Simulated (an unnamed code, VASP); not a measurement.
# One calculation of PbSe2, two programs

INCAR

```
SYSTEM = PbSe2
  PREC = Accurate
  ENCUT = 600
  EDIFF = 1E-6
  ISMEAR = 0
  SIGMA = 0.1
  LREAL = .False.
  LASPH = .True.
  NELM = 100
  ALGO = Normal
  ISIF = 3
  LWAVE = .False.
  LCHARG = .False.
  GGA = PE
  IBRION = 2
  NSW = 100
  EDIFFG = -0.01
```

KPOINTS

```
Automatic mesh
0
Gamma
  12 12 8
  0 0 0
```

The input POSCAR:

```
PbSe2
1.0
    4.3274935000      0.0000000000      0.0000000000
    0.0000000000      4.3274935000      0.0000000000
    0.0000000000      0.0000000000      6.1200000000
Pb Se
1 2
Direct
    0.0000000000      0.0000000000      0.0000000000
    0.0000000000      0.0000000000      0.5000000000
    0.5000000000      0.5000000000      0.0000000000
```

Input for the unnamed code:

```yaml
crystal:
  lattice:
    - [4.3274935, 0.0, 0.0]
    - [0.0, 4.3274935, 0.0]
    - [0.0, 0.0, 6.12]
  atoms:
    - { symbol: Pb, position: [0.0, 0.0, 0.0] }
    - { symbol: Se, position: [0.0, 0.0, 0.5] }
    - { symbol: Se, position: [0.5, 0.5, 0.0] }
basis:
  ecutwfc: 420
kpoints:
  mp_grid: { grid: [12, 12, 8] }
hamiltonian:
  xc: pbe
scf:
  occupations: { method: gaussian, width: 0.1 }
output:
  forces: true
  stress: true
  eigenvalues: true
  write_density: true
  write_potential: true
  elf: true
  volumetric_format: npy
relax:
  adjacent_minimum: "off"
  f_tol: 0.01
  max_steps: 80
  cell: { stress_tol: 0.05 }
```

Change from the starting cell: ordered vacancies on the cation sites of rock salt (P4/mmm, No. 123).

Alike in both runs: task relaxation of cell and atoms; functional PBE; k mesh 12 × 12 × 8; occupations gaussian, width 0.1 eV; no spin polarisation.

```csv
,VASP,unnamed code
version,VASP 6.6.1,unnamed code
potentials or method,"VASP PAW PBE potentials, release 64 (Pb_d, Se), cutoff 600 eV","scalar-relativistic, plane waves, PAW"
valence electrons in the cell,26,46
```

VASP gave:

```
gap on the k mesh at the Fermi level, each at its own relaxed structure (eV) : none
relaxed volume (Å³/atom)                                                     : 32.38
relaxed cell length with the largest relative difference (Å)                 : 4.135
```

**Question.** Which values does the unnamed code return?

**Answer.** gap on the k mesh at the Fermi level, each at its own relaxed structure (eV): none; relaxed volume (Å³/atom): 32.32; relaxed cell length with the largest relative difference (Å): 4.131.

A gap of «none» marks a metal or a gap that the smearing closes. VASP's potentials hold 26 valence electrons a cell and the unnamed code's 46, so a difference there can come from the potentials and not from the codes.

Neither program's run includes spin-orbit coupling. Noted on VASP's run: the volume moved by over 15 %.

How long it took:

- unnamed code: 203 s of wall time on 1 thread of an Arm Neoverse V1, started by `dft run input.yaml --threads 1 --pin off --max-ram 2048MiB --backend cpu --events-out ev --progress --plain --runs-dir out`.

Each time is that of a single run on a host shared with other jobs, which can slow it. The unnamed code's time covers its whole relaxation, of 6 steps. The unnamed code was a development build. These times show the scale of the cost.
